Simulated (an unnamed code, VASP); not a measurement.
**Two plane-wave programs on Sc2Al**

```
CELL_PARAMETERS angstrom
4.89261 0.00000 0.00000
-2.44631 4.23713 0.00000
0.00000 0.00000 6.16142
ATOMIC_POSITIONS crystal
Sc 0.00000 0.00000 0.00000
Sc 0.00000 0.00000 0.50000
Sc 0.33333 0.66667 0.75000
Sc 0.66667 0.33333 0.25000
Al 0.33333 0.66667 0.25000
Al 0.66667 0.33333 0.75000
```

Alike in both runs: task single point; functional PBEsol; k mesh 12 × 12 × 6; occupations gaussian, width 0.3 eV; no spin polarisation.

|  | VASP | unnamed code |
| --- | --- | --- |
| version | VASP 6.6.1 | unnamed code |
| potentials or method | VASP PAW PBE potentials, release 64 (Sc_sv, Al) | scalar-relativistic, plane waves, PAW |
| plane-wave cutoff (eV) | 520 | 420 |
| valence electrons in the cell | 50 | 50 |

|  | VASP | unnamed code | unnamed code less VASP |
| --- | --- | --- | --- |
| gap on the k mesh at the Fermi level (eV) | none | none | - |
| pressure (GPa) | -1.9 | -2.0 | -0.08 |

VASP's potentials were made for PBE, not for PBEsol. A gap of «none» marks a metal or a gap that the smearing closes.

How long it took:

- unnamed code: 18 s of wall time on 1 thread of an Arm Neoverse V2, started by `dft run input.yaml --threads 1 --pin off --max-ram 2560MiB --backend cpu --events-out ev --progress --plain --runs-dir out`.

Each run was timed once on a host shared with other jobs, which can slow it. A time includes anything else that the run computed. The unnamed code was a development build. These times show the scale of the cost.
